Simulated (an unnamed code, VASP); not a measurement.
**Two plane-wave programs on Li2O**

```
Li O
1.0
     3.36522    0.00000    0.00000
    -1.68261    2.91436    0.00000
     0.00000    0.00000    3.58108
Li O
2 1
Direct
  0.00000 0.00000 0.00000
  0.33333 0.66667 0.50000
  0.00000 0.00000 0.50000
```

Alike in both runs: functional PBE; k mesh 5 × 5 × 3; occupations gaussian, width 0.15 eV; no spin polarisation.

The unnamed code relaxed the structure, and its values are those at the end. VASP's run is a single point on that final structure, the one shown.

|  | VASP | unnamed code |
| --- | --- | --- |
| version | VASP 6.6.1 | unnamed code |
| potentials or method | VASP PAW PBE potentials, release 64 (Li_sv, O), cutoff 750 eV | scalar-relativistic, plane waves, PAW |
| valence electrons in the cell | 12 | 12 |

The unnamed code gave:

* gap on the k mesh at the Fermi level (eV): 2.34
* least direct gap on the mesh (eV): 2.47
* pressure (GPa): 0.1

**Question.** Estimate VASP's values.

**Answer.** gap on the k mesh at the Fermi level (eV): 2.35; least direct gap on the mesh (eV): 2.47; pressure (GPa): 0.1.

The k mesh is coarse, so the values compare programs but aren't converged.

Cost of the runs:

- unnamed code: 5.7 s of wall time on 1 thread of an Arm Neoverse V2, started by `dft run input.yaml --threads 1 --pin off --max-ram 2560MiB --backend cpu --events-out ev --progress --plain --runs-dir out`.

Each time is that of a single run on a host shared with other jobs, which can slow it. The unnamed code's time covers its whole relaxation, of 10 steps. The unnamed code was a development build. These times show the scale of the cost.
